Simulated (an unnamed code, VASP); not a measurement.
## Zr2Ti: VASP beside the unnamed code

```xyz
6
Lattice="0.0000 4.0467 4.0467 4.0467 0.0000 4.0467 4.0467 4.0467 0.0000" Properties=species:S:1:pos:R:3 pbc="T T T"
Zr    1.0117    1.0117    1.0117
Zr    1.0117    3.0351    3.0351
Zr    3.0351    3.0351    1.0117
Zr    3.0351    1.0117    3.0351
Ti    4.0467    4.0467    4.0467
Ti    6.0701    6.0701    6.0701
```

Alike in both runs: functional PBE; k mesh 8 × 8 × 8; occupations gaussian, width 0.1 eV; no spin polarisation.

The unnamed code relaxed the structure, and its values are those at the end. VASP's run is a single point on that final structure, the one shown.

```csv
,VASP,unnamed code
version,VASP 6.6.1,unnamed code
potentials or method,"VASP PAW PBE potentials, release 64 (Zr_sv, Ti_sv)","scalar-relativistic, plane waves, PAW"
plane-wave cutoff (eV),500,420
valence electrons in the cell,72,72
```

|  | VASP | unnamed code | unnamed code less VASP |
| --- | --- | --- | --- |
| gap on the k mesh at the Fermi level (eV) | none | none | - |
| pressure (GPa) | 0.0 | 0.0 | -0.07 |

A gap of «none» marks a metal or a gap that the smearing closes.

Cost of the runs:

- unnamed code: 41 s of wall time on 1 thread of an Arm Neoverse V1, started by `dft run input.yaml --threads 1 --pin off --max-ram 2560MiB --backend cpu --events-out ev --progress --plain --runs-dir out`.

Each time is that of a single run on a host shared with other jobs, which can slow it. The unnamed code's time covers its whole relaxation, of 3 steps. The unnamed code was a development build.
